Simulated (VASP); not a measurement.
Y3Nb, 4 atoms in the cell. Symmetry: Pm-3m, No. 221, cubic system. Conventional cell: a = 4.544 Å, b = 4.544 Å, c = 4.544 Å, α = 90.00°, β = 90.00°, γ = 90.00°. Y (site symmetry 4/mmm) has 8 Y at 3.21 Å and 4 Nb at 3.21 Å within 4.2 Å. Nb (site symmetry m-3m) has 12 Y at 3.21 Å within 4.2 Å. 

```yaml
Program: VASP 6.6.1
Task: single point
Functional: PBE
Potentials_or_basis: VASP PAW PBE potentials, release 64 (Y_sv, Nb_sv)
Cutoff: 520 eV
k_mesh: 4 × 4 × 4
Occupations: gaussian, width 0.1 eV
Spin: no spin polarisation
Dipole_correction: no
Further_INCAR_settings: ALGO = Fast; EDIFF = 1e-06; NBANDS = 31
```

Potentials or basis: VASP PAW PBE potentials, release 64 (Y_sv, Nb_sv).

The run is started by

```bash
$ cat potpaw_PBE.64/Y_sv/POTCAR potpaw_PBE.64/Nb_sv/POTCAR > POTCAR
$ mpirun -np 1 vasp_std > vasp.out
```

Hardware: 1 thread of Intel Xeon 8259CL (shared host).

Q: Estimate the wall time of this run.

A: Run time: 2.9 min on 1 thread of Intel Xeon 8259CL, with other jobs on the host, peak memory 0.23 GiB. Counts: scf iterations 29, k points 10.
